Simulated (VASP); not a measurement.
Wanted: the native input for a VASP 6.6.1 run.

```yaml
Task: single point
Functional: r2SCAN
Potentials_or_basis: VASP PAW PBE potentials, release 64 (Si, Ge_d)
Cutoff: 550 eV
k_mesh: 12 × 12 × 12
Occupations: fermi-dirac, width 0.0876 eV
Spin: no spin polarisation
Dipole_correction: no
Further_INCAR_settings: ALGO = Normal; EDIFF = 1e-06; NBANDS = 16
```

The system is SiGe.

```
CELL_PARAMETERS angstrom
0.00000 3.46741 0.00000
3.46741 0.00000 0.00000
1.73371 1.73371 -2.73020
ATOMIC_POSITIONS crystal
Si 0.42700 0.42700 0.14600
Ge 0.00000 0.00000 0.00000
```

The input as run:

POSCAR

```
SiGe
1.0
    0.0000000000      3.4674110000      0.0000000000
    3.4674110000      0.0000000000      0.0000000000
    1.7337060000      1.7337060000     -2.7301950000
Si Ge
1 1
Direct
    0.4270000000      0.4270000000      0.1460000000
    0.0000000000      0.0000000000      0.0000000000
```

INCAR.step1

```
SYSTEM = SiGe
PREC     = Accurate       ! precision mode
ENCUT    = 550            ! plane-wave cutoff, eV
ISMEAR   = -1             ! smearing method
SIGMA    = 0.0876         ! smearing width, eV
LREAL    = .FALSE.        ! projectors in reciprocal space
LASPH    = .TRUE.         ! aspherical terms in the spheres
NELM     = 120            ! most SCF steps
NBANDS   = 16             ! bands
GGA      = PE             ! functional
ALGO     = Normal         ! electronic algorithm
EDIFF    = 1E-5           ! SCF threshold, eV
LWAVE    = .TRUE.         ! write WAVECAR
LCHARG   = .FALSE.        ! write CHGCAR
GGA_COMPAT= .FALSE.
```

INCAR.step2

```
SYSTEM = SiGe
PREC     = Accurate       ! precision mode
ENCUT    = 550            ! plane-wave cutoff, eV
EDIFF    = 1E-6           ! SCF threshold, eV
ISMEAR   = -1             ! smearing method
SIGMA    = 0.0876         ! smearing width, eV
LREAL    = .FALSE.        ! projectors in reciprocal space
LASPH    = .TRUE.         ! aspherical terms in the spheres
NELM     = 120            ! most SCF steps
ALGO     = Normal         ! electronic algorithm
ISIF     = 2              ! what is computed and relaxed
LWAVE    = .FALSE.        ! write WAVECAR
LCHARG   = .TRUE.         ! write CHGCAR
METAGGA  = R2SCAN         ! meta-GGA
LMIXTAU  = .TRUE.       
LELF     = .TRUE.         ! ELF
LVHAR    = .TRUE.       
NBANDS   = 16             ! bands
ISTART   = 1            
GGA_COMPAT= .FALSE.
```

KPOINTS

```
regular mesh
0
G
  12 12 12
  0 0 0
```

Potentials or basis: VASP PAW PBE potentials, release 64 (Si, Ge_d).

Run with:

```sh
$ cat potpaw_PBE.64/Si/POTCAR potpaw_PBE.64/Ge_d/POTCAR > POTCAR
$ cp INCAR.step1 INCAR
$ mpirun -np 1 vasp_std > vasp.out
$ cp INCAR.step2 INCAR
$ mpirun -np 1 vasp_std > vasp.out
```

Results of the run:

```
Pressure               : 12.2 GPa
Largest force          : 0.328 eV/Å
Band gap on the k mesh : zero (bands 9 and 10 overlap by 4.23 eV)
```

Caveat: the stress differs along the axes, from 9 to 18 GPa; the PAW data sets were made with another functional, which shifts forces and pressure a little.

Run time: 5.9 min on 1 thread of Intel(R) Xeon(R) Processor (Emerald Rapids), on a shared host, peak memory 0.23 GiB.
